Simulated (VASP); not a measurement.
The system is Pd.

```xyz
1
Lattice="-1.5723 1.5723 1.5723 1.5723 -1.5723 1.5723 1.5723 1.5723 -1.5723" Properties=species:S:1:pos:R:3 pbc="T T T"
Pd    0.0000    0.0000    0.0000
```

This isn't the form of Pd at room conditions, which is fcc.

Base run:

| Quantity | Value |
| --- | --- |
| Program | VASP 6.6.1 |
| Functional | r2SCAN |
| Potentials or basis | VASP PAW PBE potentials, release 64 (Pd) |
| Cutoff | 550 eV |
| k mesh | 13 × 13 × 13 |
| Occupations | fermi-dirac, width 0.1 eV |
| Spin | collinear spin |
| Starting moments | [0.3] μB |
| Fixed moment | 0.3 μB |

Its results: pressure -4.1 GPa; site moments Pd +0.30 μB.

Question: The run is repeated on the same cell with these changes: fixed moment from 0.3 μB to 1.2 μB; moments at the start from [0.3] to [1.2]. What comes out?

Answer: Pressure 2.7 GPa; site moments Pd +1.15 μB.

Caveats: the PAW data sets were made with another functional, which shifts forces and pressure a little; the total moment is fixed, so each spin has its own Fermi level and the state may be an excited one; the cell stands under tension (at least some runs).

Run times: of two timed runs behind this (r2SCAN single point), the shorter took 87 s of wall time and the longer 3 min, on one MPI rank of Intel Xeon (Emerald Rapids) or Intel Xeon 8481C. Launch command: `mpirun -np 1 vasp_std > vasp.out`. The hosts were shared with other jobs, which can slow a run.
